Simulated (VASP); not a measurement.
Runs of VASP 6.6.1 on Hf. The structure is that of space group Fm-3m (No. 225), or close to it. The cells are those of the table. This isn't the form of Hf at room conditions, which is hcp.

```tsv
cell	gap on the mesh (eV)	pressure (GPa)
a = 3.160 Å, angles 60.0°, 1 atom	none	0.5
a = 3.097 Å, angles 60.0°, 1 atom	none	7.8
a = 3.181 Å, angles 60.0°, 1 atom	none	(a)
a = 3.118 Å, angles 60.0°, 1 atom	none	5.2
```

Alike in all rows: task electric field gradients; level PBE; potentials or basis VASP PAW PBE potentials, release 64 (Hf_pv); no spin polarisation; k mesh 13 × 13 × 13; cutoff (eV) 400; smearing fermi-dirac 0.03 eV.

Task: Estimate the missing entries.

Result: (a) -1.5.

Caveats: spin-orbit coupling is left out, which moves the levels of the heavy elements; the cell stands under pressure (at least some runs).

A k mesh can miss the band edges, and the runs leave out spin-orbit coupling on Hf.

A gap of «none» marks levels without a gap at the run's occupations.

Time and hardware: 4 timed runs behind this took 15 to 16 s of wall time each, on one MPI rank of Intel Xeon 8259CL. Launch command: `mpirun -np 1 vasp_std > vasp.out`. The hosts were shared, so the times are rough.
